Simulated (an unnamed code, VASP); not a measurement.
## One calculation of TaS2, two programs

Contents of INCAR:

```
SYSTEM = TaS2
PREC = Accurate ; ENCUT = 400
EDIFF = 1E-6 ; ISMEAR = 0
SIGMA = 0.04 ; LREAL = .FALSE.
LASPH = .TRUE. ; NELM = 120
ALGO = Normal ; ISIF = 2
LWAVE = .FALSE. ; LCHARG = .TRUE.
LDIPOL = .TRUE. ; IDIPOL = 3
DIPOL = 0.5 0.5 0.622 ; GGA = PS
IVDW = 12 ; LELF = .TRUE.
LVHAR = .TRUE. ; LVACPOTAV = .TRUE.
NBANDS = 18 ; GGA_COMPAT = .FALSE.
NELMDL = -8
```

The input KPOINTS:

```
Automatic mesh
0
G
  12 12 1
  0 0 0
```

File POSCAR:

```
TaS2
1.0
    3.2742289467      0.0000000000      0.0000000000
   -1.6371144734      2.8355654456      0.0000000000
    0.0000000000      0.0000000000     24.6800000000
S Ta
2 1
Direct
    0.0000000000      0.0000000000      0.5587679122
    0.0000000000      0.0000000000      0.6852940790
    0.3333333333      0.6666666667      0.6216973925
```

Input for the unnamed code:

```yaml
crystal:
  lattice:
    - [3.2742289467, 0.0, 0.0]
    - [-1.6371144734, 2.8355654456, 0.0]
    - [0.0, 0.0, 24.68]
  atoms:
    - { symbol: S, position: [0.0, 0.0, 0.5587679122] }
    - { symbol: Ta, position: [0.3333333333, 0.6666666667, 0.6216973925] }
    - { symbol: S, position: [0.0, 0.0, 0.685294079] }
basis:
  ecutwfc: 420
kpoints:
  mp_grid: { grid: [12, 12, 1] }
hamiltonian:
  xc: pbesol
  dispersion: d3bj
  pseudopotentials: { kind: paw, paw: { folder: soft_1 } }
scf:
  occupations: { method: gaussian, width: 0.04 }
  n_extra_bands: 7
  max_iter: 160
output:
  forces: true
  eigenvalues: true
  write_density: true
  write_potential: true
  elf: true
  volumetric_format: npy
efield:
  axis: 3
  dipole_correction: true
```

Alike in both runs: task single point; functional PBEsol; dispersion D3(BJ); k mesh 12 × 12 × 1; occupations gaussian, width 0.04 eV; no spin polarisation.

|  | VASP | unnamed code |
| --- | --- | --- |
| version | VASP 6.6.1 | unnamed code |
| potentials or method | VASP PAW PBE potentials, release 64 (S, Ta_pv), cutoff 400 eV | scalar-relativistic, plane waves, PAW |
| valence electrons in the cell | 23 | 25 |

```csv
,VASP,unnamed code,unnamed code less VASP
gap on the k mesh at the Fermi level (eV),none,none,-
rms of the force components (eV/Å),0.085,0.083,-0.0022
```

VASP's potentials were made for PBE, not for PBEsol, and the unnamed code warns of the same on its side. A gap of «none» marks a metal or a gap that the smearing closes. VASP's potentials hold 23 valence electrons a cell and the unnamed code's 25, so a difference there can come from the potentials and not from the codes. The unnamed code's warnings: xc potential rough in thin density.

Spin-orbit coupling is off throughout.

Run times:

- unnamed code: 9.8 s of wall time on 2 threads of an Intel Xeon Platinum 8259CL (Skylake/Cascade Lake), started by `dft run input.yaml --threads 2 --pin off --max-ram 5120MiB --backend cpu --events-out ev --progress --plain --runs-dir out`.

Each time is that of a single run on a shared host, so it is rough. A time includes anything else that the run computed. The unnamed code was a development build.
